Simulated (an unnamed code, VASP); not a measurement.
**Two plane-wave programs on Zn2BF**

```
CELL_PARAMETERS angstrom
3.29687 0.00000 0.00000
-1.64844 2.85517 0.00000
0.00000 0.00000 6.50520
ATOMIC_POSITIONS crystal
Zn 0.33333 0.66667 0.73602
Zn 0.66667 0.33333 0.29854
B 0.33333 0.66667 0.42473
F 0.00000 0.00000 0.89871
```

Change from the starting cell: species swapped into the TmCuTe2 type (P3m1, No. 156).

Alike in both runs: functional PBE; k mesh 5 × 5 × 3; occupations gaussian, width 0.15 eV; no spin polarisation.

The unnamed code relaxed the structure, and its values are those at the end. VASP's run is a single point on that final structure, the one shown.

|  | VASP | unnamed code |
| --- | --- | --- |
| version | VASP 6.6.1 | unnamed code |
| potentials or method | VASP PAW PBE potentials, release 64 (Zn, B, F), cutoff 600 eV | scalar-relativistic, plane waves, PAW |
| valence electrons in the cell | 34 | 34 |

```tsv
	VASP	unnamed code	unnamed code less VASP
gap on the k mesh at the Fermi level (eV)	none	none	-
pressure (GPa)	0.4	0.2	-0.16
rms of the force components (eV/Å)	0.028	0.019	-0.0088
```

A gap of «none» marks a metal or a gap that the smearing closes.

The k mesh is coarse, so the values compare programs but aren't converged.

How long it took:

- unnamed code: 15 s of wall time on 1 thread of an Intel Xeon 6975P-C (Granite Rapids), started by `dft run input.yaml --threads 1 --pin off --max-ram 2560MiB --backend cpu --events-out ev --progress --plain --runs-dir out`.

Each run was timed once on a host shared with other jobs, which can slow it. The unnamed code's time covers its whole relaxation, of 13 steps. The unnamed code was a development build. These times show the scale of the cost.
